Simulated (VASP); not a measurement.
## ZnIF: single point with r2SCAN

ZnIF, a slab with vacuum:

```
CELL_PARAMETERS angstrom
3.61721 0.00000 0.00000
-1.80860 3.13259 0.00000
0.00000 0.00000 29.23908
ATOMIC_POSITIONS crystal
Zn 0.33333 0.66667 0.31771
F 0.66667 0.33333 0.35157
I 0.66667 0.33333 0.25415
```

```json
{"Program": "VASP 6.6.1", "Task": "single point", "Functional": "r2SCAN", "Potentials or basis": "VASP PAW PBE potentials, release 64 (Zn, F, I)", "Cutoff": "520 eV", "k mesh": "12 × 12 × 1", "Occupations": "gaussian, width 0.01 eV", "Spin": "no spin polarisation", "Dipole correction": "yes", "Further INCAR settings": "ALGO = Normal; EDIFF = 1e-06; NBANDS = 20"}
```

- Largest force: 0.019 eV/Å
- Band gap on the k mesh: 0.58 eV

Forces on the atoms (eV/Å):
```
Zn   0.000  0.000 -0.015
F    0.000  0.000  0.019
I    0.000  0.000 -0.004
```

Levels at points of the mesh, in eV from the valence-band top:
```
           k point  band 9  band 10  band 11  band 12  band 13  band 14  band 15  band 16  band 17  band 18
(0.00, 0.00, 0.00)   -4.60    -4.60    -3.47     0.00     0.00     0.58     4.74     5.21     5.57     5.82
(0.50, 0.00, 0.00)   -5.13    -4.97    -4.96    -2.13    -1.34     1.56     3.93     5.63     7.22     7.92
```

Wall time 17 min on 1 thread of Oxide Virtual Turin-like Processor, with other jobs on the host, peak memory 0.52 GiB.

Caveat: semilocal functionals underestimate gaps, and a narrow one can read as zero; the PAW data sets were made with another functional, which shifts forces and pressure a little; spin-orbit coupling is left out, which moves the levels of the heavy elements.
